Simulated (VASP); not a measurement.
Input of a VASP 6.6.1 run:

Contents of INCAR:

```
PREC = Accurate
ENCUT = 520
EDIFF = 1E-6
ISMEAR = 0
SIGMA = 0.15
LREAL = F
LASPH = T
NELM = 60
ALGO = Fast
ISIF = 2
LWAVE = F
LCHARG = F
GGA = PS
NBANDS = 18
```

KPOINTS

```
regular mesh
0
Gamma
  16 16 16
```

File POSCAR:

```
GaCo
1.0
    2.8831000000      0.0000000000      0.0000000000
    0.0000000000      2.8831000000      0.0000000000
    0.0000000000      0.0000000000      2.8831000000
Ga Co
1 1
Direct
    0.5000000000      0.5000000000      0.5000000000
   -0.0490518387     -0.0490518387     -0.0346848878
```

Potentials or basis: VASP PAW PBE potentials, release 64 (Ga_d, Co).

Launch:

```bash
$ cat potpaw_PBE.64/Ga_d/POTCAR potpaw_PBE.64/Co/POTCAR > POTCAR
$ mpirun -np 1 vasp_std > vasp.out
```

Task: Estimate the pressure.

Result: -3.9 GPa.

Task: Estimate the largest force.

Result: 1.472 eV/Å.

Forces in eV/Å, atoms in the order of the input:
```
Ga  -0.922 -0.922 -0.683
Co   0.922  0.922  0.683
```

Caveat: the cell differs from its parent crystal (atom 2 (Co) moved by (-0.200, -0.100) A along [1 1 0] and z); the cell stands under tension; the PAW data sets were made with another functional, which shifts forces and pressure a little; the run has no spin polarisation. Spin polarisation is off, so any magnetic state and its effect on volume and gap are missing.

The PBEsol single point behind this (2 atoms in its input) took 9.3 min (wall time) on one MPI rank of AMD EPYC 7R13 (Zen 3). The host was shared with other jobs, which can slow a run.
